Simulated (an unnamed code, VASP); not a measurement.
# Two plane-wave programs on MgO

The input INCAR:

```
SYSTEM = MgO
ALGO     = Normal         ! electronic algorithm
EDIFF    = 1E-6           ! SCF threshold, eV
ENCUT    = 520            ! plane-wave cutoff, eV
GGA      = CA             ! functional
ISIF     = 2              ! what is computed and relaxed
ISMEAR   = 0              ! smearing method
LASPH    = .TRUE.         ! aspherical terms in the spheres
LCHARG   = .FALSE.        ! write CHGCAR
LREAL    = .FALSE.        ! projectors in reciprocal space
LWAVE    = .FALSE.        ! write WAVECAR
NBANDS   = 36             ! bands
NELM     = 100            ! most SCF steps
PREC     = Accurate       ! precision mode
SIGMA    = 0.05           ! smearing width, eV
```

The input KPOINTS:

```
k-points
0
G
  8 8 2
  0 0 0
```

File POSCAR:

```
MgO
1.0
   -3.4517839558      0.0000000000      0.0000000000
   -1.7258919779     -2.9893325941      0.0000000000
   -1.3423604273     -0.9964441980     12.4189476803
Mg O
6 6
Direct
    0.6481444444      0.6388833333      0.0833500000
    0.5740703704      0.5277722222      0.4166833333
    0.4999962963      0.4166611111      0.7500166667
    0.1296259259      0.0277722222      0.9166833333
    0.2777740741      0.2499944444      0.2500166667
    0.2037000000      0.1388833333      0.5833500000
    0.4629592593      0.3611055556      0.9166833333
    0.6111074074      0.5833277778      0.2500166667
    0.5370333333      0.4722166667      0.5833500000
    0.3148111111      0.3055500000      0.0833500000
    0.2407370370      0.1944388889      0.4166833333
    0.1666629630      0.0833277778      0.7500166667
```

Input for the unnamed code:

```yaml
crystal:
  lattice:
    - [-3.4517839558, 0.0, 0.0]
    - [-1.7258919779, -2.9893325941, 0.0]
    - [-1.3423604273, -0.996444198, 12.4189476803]
  atoms:
    - { symbol: Mg, position: [0.6481444444, 0.6388833333, 0.08335] }
    - { symbol: Mg, position: [0.5740703704, 0.5277722222, 0.4166833333] }
    - { symbol: Mg, position: [0.4999962963, 0.4166611111, 0.7500166667] }
    - { symbol: Mg, position: [0.1296259259, 0.0277722222, 0.9166833333] }
    - { symbol: Mg, position: [0.2777740741, 0.2499944444, 0.2500166667] }
    - { symbol: Mg, position: [0.2037, 0.1388833333, 0.58335] }
    - { symbol: O, position: [0.4629592593, 0.3611055556, 0.9166833333] }
    - { symbol: O, position: [0.6111074074, 0.5833277778, 0.2500166667] }
    - { symbol: O, position: [0.5370333333, 0.4722166667, 0.58335] }
    - { symbol: O, position: [0.3148111111, 0.30555, 0.08335] }
    - { symbol: O, position: [0.240737037, 0.1944388889, 0.4166833333] }
    - { symbol: O, position: [0.166662963, 0.0833277778, 0.7500166667] }
basis:
  ecutwfc: 520.0
kpoints:
  mp_grid: { grid: [8, 8, 2] }
hamiltonian:
  xc: lda
  pseudopotentials: { kind: paw, paw: { folder: soft_1 } }
scf:
  occupations: { method: gaussian, width: 0.05 }
output:
  forces: true
  stress: true
  eigenvalues: true
```

Alike in both runs: task single point; functional LDA; k mesh 8 × 8 × 2; occupations gaussian, width 0.05 eV; no spin polarisation.

```csv
,VASP,unnamed code
version,VASP 6.6.1,unnamed code
potentials or method,"VASP PAW LDA potentials, release 64 (Mg, O), cutoff 520 eV","scalar-relativistic, plane waves, PAW"
valence electrons in the cell,48,96
```

```tsv
	VASP	unnamed code	unnamed code less VASP
gap on the k mesh at the Fermi level (eV)	1.31	1.32	+0.019
least direct gap on the mesh (eV)	1.32	1.35	+0.024
pressure (GPa)	0.4	2.1	+1.67
traceless stress, the component that is largest in VASP (GPa)	11.98	11.85	-0.123
rms of the force components (eV/Å)	0.964	0.953	-0.0105
```

LDA's correlation is that of Perdew and Zunger in VASP and of Perdew and Wang (1992) in the unnamed code. Atom by atom the forces differ by 0.013 eV/Å (rms over components). VASP's potentials hold 48 valence electrons a cell and the unnamed code's 96, so a difference there can come from the potentials and not from the codes.

Time and hardware:

- unnamed code: 36 s of wall time on 2 threads of an Intel Xeon at 2.5 GHz (Skylake/Cascade Lake), started by `dft run input.yaml --threads 2 --pin off --max-ram 4096MiB --backend cpu --events-out ev --progress --plain --runs-dir out`.

Each run was timed once on a host shared with other jobs, which can slow it. A run may also have computed things that aren't shown. The unnamed code was a development build. These times show the scale of the cost.
